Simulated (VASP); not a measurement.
Co:

```
Co
1.0
     0.00000    1.77210    1.77210
     1.77210    0.00000    1.77210
     1.77210    1.77210    0.00000
Co
1
Direct
  0.00000 0.00000 0.00000
```

This isn't the form of Co at room conditions, which is hcp.

* Program: VASP 6.6.1
* Task: relaxation of cell and atoms
* Functional: PBE
* Potentials or basis: VASP PAW PBE potentials, release 64 (Co)
* Cutoff: 600 eV
* k mesh: 20 × 20 × 20
* Occupations: gaussian, width 0.1 eV
* Spin: collinear spin, ferromagnetic start
* Starting moments: [1.94] μB

At the start: pressure -4.9 GPa; volume 11.13 Å³/atom.

Task: Where does the relaxation end?

Result: Over 3 steps the energy falls by 4.2 meV/atom and the volume is 10.86 Å³/atom (-2.4 %); space group Fm-3m (No. 225, to 0.1 Å) before and after; moment 1.63 μB per cell.

Step by step:
```tsv
step	energy change (eV)	largest force (eV/Å)	pressure (GPa)	volume (Å³)
1	0.0000	0.0000	-4.86	11.13
2	0.0005	0.0000	5.76	10.59
3	-0.0042	0.0000	0.01	10.86
```

Final structure:
```
CELL_PARAMETERS angstrom
0.00000 1.75790 1.75790
1.75790 0.00000 1.75790
1.75790 1.75790 0.00000
ATOMIC_POSITIONS crystal
Co 0.00000 0.00000 0.00000
```

Run time: the PBE cell relaxation behind this took 99 s of wall time on one MPI rank of AMD EPYC 7R13 (Zen 3). The command was `mpirun -np 1 vasp_std > vasp.out`. The host was shared with other jobs, which can slow a run.
